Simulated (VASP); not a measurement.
Wanted: the native input for a VASP 6.6.1 run.

| Property | Result |
| --- | --- |
| Task | single point |
| Functional | PBEsol |
| Potentials or basis | VASP PAW PBE potentials, release 64 (Cd) |
| Cutoff | 500 eV |
| k mesh | 5 × 5 × 5 |
| Occupations | fermi-dirac, width 0.1 eV |
| Spin | no spin polarisation |
| Dipole correction | no |
| Further INCAR settings | ALGO = Normal; EDIFF = 1e-06; NBANDS = 12 |

The structure of Cd lies in POSCAR:

```
Cd
1.0
    0.0000000000      4.6103380000      4.6103380000
    4.6103380000      0.0000000000      4.6103380000
    4.6103380000      4.6103380000      0.0000000000
Cd
1
Direct
    0.0000000000      0.0000000000      0.0000000000
```

This isn't the form of Cd at room conditions, which is hcp.

These files were run (other wordings do the same):

INCAR

```
SYSTEM = Cd
PREC = Accurate ; ENCUT = 500
EDIFF = 1E-6 ; ISMEAR = -1
SIGMA = 0.1 ; LREAL = .False.
LASPH = .True. ; NELM = 120
ALGO = Normal ; ISIF = 2
LWAVE = .False. ; LCHARG = .False.
GGA = PS ; NBANDS = 12
GGA_COMPAT = .False.
```

KPOINTS

```
regular mesh
0
Gamma
  5 5 5
  0 0 0
```

Potentials or basis: VASP PAW PBE potentials, release 64 (Cd).

Run with:

```console
$ cat potpaw_PBE.64/Cd/POTCAR > POTCAR
$ mpirun -np 1 vasp_std > vasp.out
```

It gave:

```yaml
Pressure: 0.0 GPa
Band_gap_on_the_k_mesh: 3.84 eV (least direct gap 3.92 eV)
```

Caveat: the nearest neighbours stand farther apart than a usual bond; the PAW data sets were made with another functional, which shifts forces and pressure a little; an odd mesh through Γ misses points on the zone boundary, where band edges can lie.

Wall time 28 s on 1 thread of Intel(R) Xeon(R) Processor (Emerald Rapids), with other jobs on the host, peak memory 0.3 GiB.
